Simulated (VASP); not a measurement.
Ag:

```
Ag
1.0
    -1.62298    1.62298    1.62298
     1.62298   -1.62298    1.62298
     1.62298    1.62298   -1.62298
Ag
1
Direct
  0.00000 0.00000 0.00000
```

This isn't the form of Ag at room conditions, which is fcc.

- Program: VASP 6.6.1
- Task: relaxation of cell and atoms
- Functional: PBE
- Potentials or basis: VASP PAW PBE potentials, release 64 (Ag)
- Cutoff: 500 eV
- k mesh: 18 × 18 × 18
- Occupations: gaussian, width 0.1 eV
- Spin: no spin polarisation

At the start: pressure 5.1 GPa; volume 17.10 Å³/atom.

Problem. Where does the relaxation end?

Solution. Over 3 steps the energy falls by 13.8 meV/atom and the volume is 18.01 Å³/atom (+5.3 %); space group Im-3m (No. 229, to 0.1 Å) before and after.

Step by step:
```tsv
step	energy change (eV)	largest force (eV/Å)	pressure (GPa)	volume (Å³)
1	0.0000	0.0000	5.14	17.10
2	-0.0106	0.0000	-2.10	18.49
3	-0.0138	0.0000	0.02	18.01
```

Final structure:
```cif
data_structure
_symmetry_space_group_name_H-M 'P 1'
_symmetry_Int_Tables_number 1
_cell_length_a 2.8601
_cell_length_b 2.8601
_cell_length_c 2.8601
_cell_angle_alpha 109.471
_cell_angle_beta 109.471
_cell_angle_gamma 109.471
_cell_volume 18.01
loop_
_atom_site_label
_atom_site_type_symbol
_atom_site_fract_x
_atom_site_fract_y
_atom_site_fract_z
_atom_site_occupancy
Ag1 Ag 0.00000 0.00000 0.00000 1
```

Run time: the PBE cell relaxation behind this took 81 s (wall time) on one MPI rank of Intel Xeon 8481C. Launch command: `mpirun -np 1 vasp_std > vasp.out`. The host was shared, so the time is rough.
